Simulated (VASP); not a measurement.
Input of a VASP 6.6.1 run:

INCAR

```
SYSTEM = C21O
ALGO = Normal
DIPOL = 0.5 0.5 0.300
EDIFF = 1E-7
ENCUT = 520
GGA = PE
IDIPOL = 3
ISIF = 2
ISMEAR = 0
IVDW = 12
LASPH = .True.
LCHARG = .False.
LDIPOL = .True.
LREAL = Auto
LWAVE = .False.
NBANDS = 62
NELM = 60
PREC = Accurate
SIGMA = 0.05
```

Contents of KPOINTS:

```
k-points
0
Gamma
  6 4 1
  0 0 0
```

The input POSCAR:

```
C21O
1.0
    4.9298676348      0.0000000000      0.0000000000
    0.0000000000      6.6106466029      0.0000000000
    0.0000000000      0.0000000000     23.0462285946
C O
21 1
Direct
    0.2500000000      0.6298229082      0.1735641901
    0.7500000000      0.6298229082      0.1735641901
    0.0000000000      0.5373434205      0.1893644698
    0.5000000000      0.5373434205      0.1893644698
    0.0000000000      0.3522116844      0.2208793344
    0.5000000000      0.3522116844      0.2208793344
    0.2500000000      0.2597321967      0.2366796141
    0.7500000000      0.2597321967      0.2366796141
    0.2500000000      0.0746004606      0.2681944787
    0.7500000000      0.0746004606      0.2681944787
    0.0000000000      0.9836592811      0.2844332683
    0.5000000000      0.9836592811      0.2844332683
    0.0000000000      0.7989713350      0.3169069768
    0.5000000000      0.7989713350      0.3169069768
    0.2500000000      0.7082723620      0.3324707277
    0.7500000000      0.7082723620      0.3324707277
    0.2500000000      0.5151741001      0.3643514146
    0.7500000000      0.5151741001      0.3643514146
    0.0000000000      0.4319289200      0.3773384682
    0.5000000000      0.4319289200      0.3773384682
    0.2500000000      0.4319289200      0.5660895248
    0.2500000000      0.4319289200      0.5161898202
```

Potentials or basis: VASP PAW PBE potentials, release 64 (C, O).

Run with:

```sh
$ cat potpaw_PBE.64/C/POTCAR potpaw_PBE.64/O/POTCAR > POTCAR
$ mpirun -np 1 vasp_std > vasp.out
```

Task: Predict the largest force.

Result: 3.104 eV/Å.

Task: Estimate the band gap on the k mesh.

Result: Zero (bands 45 and 46 overlap by 0.12 eV).

Task: Estimate the dispersion energy per atom.

Result: -0.099 eV.

Forces on the atoms (eV/Å):
```
C    0.000 -1.688  1.101
C    0.000 -1.687  1.100
C    0.000  2.635 -1.642
C    0.000  2.635 -1.642
C    0.000 -1.095  0.621
C    0.000 -1.095  0.621
C    0.000  0.358 -0.317
C    0.000  0.359 -0.315
C    0.000 -0.241  0.248
C    0.000 -0.242  0.250
C    0.001  0.112 -0.063
C   -0.001  0.112 -0.063
C   -0.006 -0.111  0.068
C    0.006 -0.111  0.068
C    0.000  0.086 -0.063
C    0.000  0.108 -0.070
C    0.000 -0.265  0.131
C    0.000 -0.217  0.107
C   -0.015  0.169 -0.067
C    0.015  0.169 -0.067
C    0.000 -0.002 -0.739
O    0.000  0.010  0.734
```

The PBE+D3(BJ) single point behind this (22 atoms in its input) took 20 min of wall time on one MPI rank of Intel Xeon Platinum 8488C (Sapphire Rapids). The host was shared with other jobs, which can slow a run.
